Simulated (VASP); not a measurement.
# MgSe (m.bgw) (F-43m) in VASP: single point with PBEsol

Aim: the single point of MgSe (m.bgw) with PBEsol.

Everything below comes from runs of VASP 6.6.1. Logs are shortened: lines on timing, memory, paths and dates and some standing lists are left out, and cuts for length are marked.

### Step 1. The cell of the first run

The structure is cubic, space group F-43m (No. 216). Conventional cell: a = 5.937 Å, b = 5.937 Å, c = 5.937 Å, α = 90.00°, β = 90.00°, γ = 90.00°. Within 3.4 Å of Mg (site symmetry -43m) lie 4 Se at 2.57 Å. Within 3.4 Å of Se (site symmetry -43m) lie 4 Mg at 2.57 Å.

### Step 2. Single point, PBEsol

The input, INCAR:

```
SYSTEM = MgSe
ALGO     = Normal         ! electronic algorithm
EDIFF    = 1E-6           ! SCF threshold, eV
ENCUT    = 600            ! plane-wave cutoff, eV
GGA      = PS             ! functional
GGA_COMPAT= .FALSE.      
ISIF     = 2              ! what is computed and relaxed
ISMEAR   = 0              ! smearing method
LASPH    = .TRUE.         ! aspherical terms in the spheres
LCHARG   = .FALSE.        ! write CHGCAR
LREAL    = .FALSE.        ! projectors in reciprocal space
LWAVE    = .FALSE.        ! write WAVECAR
NBANDS   = 11             ! bands
NELM     = 120            ! most SCF steps
PREC     = Accurate       ! precision mode
SIGMA    = 0.01           ! smearing width, eV
```

The input, KPOINTS:

```
k-points
0
G
  4 4 4
  0 0 0
```

The input, POSCAR:

```
MgSe
1.0
    0.0000000000      2.9684320554      2.9684320554
    2.9684320554      0.0000000000      2.9684320554
    2.9684320554      2.9684320554      0.0000000000
Mg Se
1 1
Direct
    0.0000000000      0.0000000000      0.0000000000
    0.2500000000      0.2500000000      0.2500000000
```

Potentials or basis: VASP PAW PBE potentials, release 64 (Mg, Se).

On the command line:

```console
$ cat potpaw_PBE.64/Mg/POTCAR potpaw_PBE.64/Se/POTCAR > POTCAR
$ mpirun -np 1 vasp_std > vasp.out
```

OUTCAR:

```text
SYSTEM = MgSe
   EDIFF = 1E-6
   ENCUT = 600
   GGA = PS
   ISIF = 2
   ISMEAR = 0
   LASPH = .TRUE.
   LREAL = .FALSE.
   NELM = 120
   PREC = Accurate

 ion  position               nearest neighbor table
   1  0.000  0.000  0.000-   2 2.57   2 2.57   2 2.57   2 2.57
   2  0.250  0.250  0.250-   1 2.57   1 2.57   1 2.57   1 2.57

  LATTYP: Found a face centered cubic cell.
 ALAT       =     5.9368641108

  Lattice vectors:

 A1 = (   0.0000000000,   2.9684320554,   2.9684320554)
 A2 = (   2.9684320554,   0.0000000000,   2.9684320554)
 A3 = (   2.9684320554,   2.9684320554,   0.0000000000)

Analysis of symmetry for initial positions (statically):
=====================================================================
 Subroutine PRICEL returns:
 Original cell was already a primitive cell.

 Routine SETGRP: Setting up the symmetry group for a
 face centered cubic supercell.

 Subroutine GETGRP returns: Found 24 space group operations
 (whereof 24 operations were pure point group operations)
 out of a pool of 48 trial point group operations.

The static configuration has the point symmetry T_d .

Analysis of symmetry for dynamics (positions and initial velocities):
=====================================================================
 Subroutine PRICEL returns:
 Original cell was already a primitive cell.

 Routine SETGRP: Setting up the symmetry group for a
 face centered cubic supercell.

 Subroutine GETGRP returns: Found 24 space group operations
 (whereof 24 operations were pure point group operations)
 out of a pool of 48 trial point group operations.

The dynamic configuration has the point symmetry T_d .

 Subroutine INISYM returns: Found 24 space group operations
 (whereof 24 operations are pure point group operations),
 and found     1 'primitive' translations

----------------------------------------------------------------------------------------

                                     Primitive cell

  volume of cell :      52.3132

  direct lattice vectors                    reciprocal lattice vectors
     0.000000000  2.968432055  2.968432055    -0.168439092  0.168439092  0.168439092
     2.968432055  0.000000000  2.968432055     0.168439092 -0.168439092  0.168439092
     2.968432055  2.968432055  0.000000000     0.168439092  0.168439092 -0.168439092

  length of vectors
     4.197996872  4.197996872  4.197996872     0.291745065  0.291745065  0.291745065

  position of ions in fractional coordinates (direct lattice)
     0.000000000  0.000000000  0.000000000
     0.250000000  0.250000000  0.250000000

  ion indices of the primitive-cell ions
   primitive index   ion index
                 1           1
                 2           2

----------------------------------------------------------------------------------------

 KPOINTS: k-points

Automatic generation of k-mesh.
 Grid dimensions read from file:
 generate k-points for:    4    4    4

 Generating k-lattice:

  Cartesian coordinates                     Fractional coordinates (reciprocal lattice)
    -0.042109773  0.042109773  0.042109773     0.250000000  0.000000000  0.000000000
     0.042109773 -0.042109773  0.042109773     0.000000000  0.250000000  0.000000000
     0.042109773  0.042109773 -0.042109773     0.000000000  0.000000000  0.250000000

  Length of vectors
     0.072936266  0.072936266  0.072936266

  Shift w.r.t. Gamma in fractional coordinates (k-lattice)
     0.000000000  0.000000000  0.000000000

 Subroutine IBZKPT returns following result:
 ===========================================

 Found      8 irreducible k-points:

 Following reciprocal coordinates:
            Coordinates               Weight
  0.000000  0.000000  0.000000      1.000000
  0.250000  0.000000  0.000000      8.000000
  0.500000  0.000000  0.000000      4.000000
  0.250000  0.250000  0.000000      6.000000
  0.500000  0.250000  0.000000     24.000000
 -0.250000  0.250000  0.000000     12.000000
  0.500000  0.500000  0.000000      3.000000
 -0.250000  0.500000  0.250000      6.000000
   k-points           NKPTS =      8   k-points in BZ     NKDIM =      8   number of bands    NBANDS=     11
   number of dos      NEDOS =    301   number of ions     NIONS =      2
   total plane-waves  NPLWV =  46656
   dimension x,y,z NGX =    36 NGY =   36 NGZ =   36
   dimension x,y,z NGXF=    72 NGYF=   72 NGZF=   72
   ions per type =               1   1
   NGX,Y,Z   is equivalent  to a cutoff of  14.26, 14.26, 14.26 a.u.
   NGXF,Y,Z  is equivalent  to a cutoff of  28.51, 28.51, 28.51 a.u.
 SYSTEM =  MgSe
   PREC   = accura    normal or accurate (medium, high low for compatibility)
   ISTART =      0    job   : 0-new  1-cont  2-samecut
   ICHARG =      2    charge: 1-file 2-atom 10-const
   ISPIN  =      1    spin polarized calculation?
   LNONCOLLINEAR =      F non collinear calculations
   LSORBIT =      F    spin-orbit coupling
   LASPH  =      T    aspherical Exc in radial PAW
   ENCUT  =  600.0 eV  44.10 Ry    6.64 a.u.   8.38  8.38  8.38*2*pi/ulx,y,z
   NELM   =    120;   NELMIN=  2; NELMDL= -5     # of ELM steps
   EDIFF  = 0.1E-05   stopping-criterion for ELM
   LREAL  =      F    real-space projection
   EDIFFG = 0.1E-04   stopping-criterion for IOM
   NSW    =      0    number of steps for IOM
   IBRION =     -1    ionic relax: 0-MD 1-quasi-New 2-CG
   NFREE  =      0    steps in history (QN), initial steepest desc. (CG)
   ISIF   =      2    stress and relaxation
   ISYM   =      2    0-nonsym 1-usesym 2-fastsym
   POTIM  = 0.5000    time-step for ionic-motion
   TEBEG  =    0.0;   TEEND  =   0.0 temperature during run
   PSTRESS=    0.0 pullay stress
   NELECT =       8.0000    total number of electrons
   NUPDOWN=      -1.0000    fix difference up-down
   EMIN   =  10.00;   EMAX   =-10.00  energy-range for DOS
   EFERMI =   0.00;   METHOD = LEGACY
   ISMEAR =     0;   SIGMA  =   0.01  broadening in eV -4-tet -1-fermi 0-gaus
   EFERMI_NEDOS =   21; number of points for ismear=-14 and -15
   IALGO  =     38    algorithm
   IMIX   =      4    mixing-type and parameters
     AMIX     =   0.40;   BMIX     =  1.00
     AMIX_MAG =   1.60;   BMIX_MAG =  1.00
  volume/ion in A,a.u.               =      26.16       176.51
  Fermi-wavevector in a.u.,A,eV,Ry     =   0.875456  1.654372 10.427824  0.766423
  Thomas-Fermi vector in A             =   1.995129
   LORBIT       =      0    0 simple, 1 ext, 2 COOP (PROOUT), +10 PAW based schemes
   GGA     = PS    functional components
   LHFCALC =     F    Hartree Fock is set to
   AEXX    =    0.0000 exact exchange contribution
   IVDW    =     0    specifies the selected vdW correction
   LEPSILON=     F    determine dielectric tensor
   LRPA    =     F    only Hartree local field effects (RPA)
 non-spin polarized calculation
 Gauss-broadening in eV      SIGMA  =   0.01
  energy-cutoff  :      600.00
  volume of cell :       52.31
 maximum number of plane-waves:      1807
 NGX is ok and might be reduce to    36
   NGX = 17   NGY = 17   NGZ = 17

 number of electron       8.0000000 magnetization

 Free energy of the ion-electron system (eV)
  ---------------------------------------------------
  ext. energy  EPLUGINS =         0.00000000
  ---------------------------------------------------
  free energy    TOTEN  =        -7.98258716 eV

  energy without entropy =       -7.98258716  energy(sigma->0) =       -7.98258716

 E-fermi :   0.6808     XC(G=0):  -8.3667

 val. band max:        0.6266433379   @ k =   0.0000   0.0000   0.0000
 cond. band min:       3.1415483980   @ k =   0.0000   0.0000   0.0000
 fundamental gap:      2.5149050601
 Fermi energy:         0.6807850443

 k-point     1 :       0.0000    0.0000    0.0000
  band No.  band energies     occupation
      1     -11.0109      2.00000
      2       0.6266      2.00000
      3       0.6266      2.00000
      4       0.6266      2.00000
      5       3.1415      0.00000
      6       7.6844      0.00000
      7       7.6844      0.00000
      8       7.6844      0.00000
      9      10.8753      0.00000
     10      10.8753      0.00000
     11      12.1867      0.00000

 k-point     2 :       0.2500    0.0000    0.0000
  band No.  band energies     occupation
      1     -10.7459      2.00000
      2      -1.3915      2.00000
      3       0.4281      2.00000
      4       0.4281      2.00000
      5       4.7080      0.00000
      6       7.7134      0.00000
      7       7.9363      0.00000
      8       7.9363      0.00000
      9      10.2892      0.00000
     10      10.2892      0.00000
     11      11.3408      0.00000

 k-point     3 :       0.5000    0.0000    0.0000
  band No.  band energies     occupation
      1     -10.4414      2.00000
      2      -2.6417      2.00000
      3       0.2554      2.00000
      4       0.2554      2.00000
      5       4.7618      0.00000
      6       7.4775      0.00000
      7       7.4775      0.00000
      8       8.6490      0.00000
      9      12.0847      0.00000
     10      13.3967      0.00000
     11      13.3967      0.00000

 k-point     4 :       0.2500    0.2500    0.0000
  band No.  band energies     occupation
      1     -10.6584      2.00000
      2      -1.3011      2.00000
      3      -0.0045      2.00000
      4      -0.0045      2.00000
      5       5.1056      0.00000
      6       6.2168      0.00000
      7       8.2826      0.00000
      8       9.2724      0.00000
      9       9.2724      0.00000
     10      11.8831      0.00000
     11      14.7323      0.00000

 k-point     5 :       0.5000    0.2500    0.0000
  band No.  band energies     occupation
      1     -10.3531      2.00000
      2      -2.1852      2.00000
      3      -0.8094      2.00000
      4      -0.1612      2.00000
      5       5.1245      0.00000
      6       6.9387      0.00000
      7       8.3097      0.00000
      8       9.1467      0.00000
      9      11.2816      0.00000
     10      13.3006      0.00000
     11      14.3122      0.00000

 k-point     6 :      -0.2500    0.2500    0.0000
  band No.  band energies     occupation
      1     -10.4541      2.00000
      2      -1.9659      2.00000
      3      -0.8861      2.00000
      4       0.2325      2.00000
      5       6.0731      0.00000
      6       6.8634      0.00000
      7       7.9351      0.00000
      8       8.5270      0.00000
      9       9.8279      0.00000
     10      12.4664      0.00000
     11      13.8629      0.00000

 k-point     7 :       0.5000    0.5000    0.0000
  band No.  band energies     occupation
      1     -10.2559      2.00000
      2      -2.3560      2.00000
      3      -0.5028      2.00000
      4      -0.5028      2.00000
      5       3.8996      0.00000
      6       5.4346      0.00000
      7      11.2626      0.00000
      8      11.8220      0.00000
      9      11.8220      0.00000
     10      14.2095      0.00000
     11      14.2095      0.00000

 k-point     8 :      -0.2500    0.5000    0.2500
  band No.  band energies     occupation
      1     -10.2496      2.00000
      2      -1.8816      2.00000
      3      -1.2986      2.00000
      4      -0.8097      2.00000
      5       5.6951      0.00000
      6       7.7534      0.00000
      7       8.0718      0.00000
      8       8.2181      0.00000
      9      12.0733      0.00000
     10      13.3620      0.00000
     11      14.1421      0.00000

------------------------ aborting loop because EDIFF is reached ----------------------------------------

  FORCE on cell =-STRESS in cart. coord.  units (eV):
  Direction    XX          YY          ZZ          XY          YZ          ZX
  --------------------------------------------------------------------------------------
  -------------------------------------------------------------------------------------
  Total        0.0392619      0.0392619      0.0392619     -0.0000000     -0.0000000      0.0000000
  in kB        1.2024600      1.2024600      1.2024600     -0.0000000     -0.0000000      0.0000000
  external PRESSURE =       1.2024600 kB  Pullay stress =       0.0000000 kB

 VOLUME and BASIS-vectors are now :
 -----------------------------------------------------------------------------
  energy-cutoff  :      600.00
  volume of cell :       52.31
      direct lattice vectors                 reciprocal lattice vectors
     0.000000000  2.968432055  2.968432055    -0.168439092  0.168439092  0.168439092
     2.968432055  0.000000000  2.968432055     0.168439092 -0.168439092  0.168439092
     2.968432055  2.968432055  0.000000000     0.168439092  0.168439092 -0.168439092

 POSITION                                       TOTAL-FORCE (eV/Angst)
 -----------------------------------------------------------------------------------
      0.00000      0.00000      0.00000        -0.000000     -0.000000     -0.000000
      1.48422      1.48422      1.48422         0.000000      0.000000      0.000000
 -----------------------------------------------------------------------------------
    total drift:                                0.000000      0.000000      0.000000

  FREE ENERGIE OF THE ION-ELECTRON SYSTEM (eV)
  ---------------------------------------------------
  free  energy   TOTEN  =        -7.9825871575 eV

  energy  without entropy=       -7.9825871575  energy(sigma->0) =       -7.98258716
```

Run time: 16 s. Hardware: 1 thread of Intel Xeon Platinum 8259CL at 2.50GHz (Skylake/Cascade Lake), shared host; peak memory 0.2 GiB.

Results:

```
Free energy            : -7.9826 eV
Pressure               : 0.1 GPa
Band gap on the k mesh : 2.51 eV, direct
```

Levels at points of the mesh, in eV from the valence-band top:
```csv
k point,band 2,band 3,band 4,band 5,band 6,band 7
"(0.00, 0.00, 0.00)",0.00,0.00,0.00,2.51,7.06,7.06
"(0.50, 0.00, 0.00)",-3.27,-0.37,-0.37,4.14,6.85,6.85
"(0.50, 0.50, 0.00)",-2.98,-1.13,-1.13,3.27,4.81,10.64
```

Caveat: the k points lie up to 0.46 Å⁻¹ apart; the PAW data sets were made with another functional, which shifts forces and pressure a little. A hybrid or GW would open this gap; PBEsol tends to underestimate it.
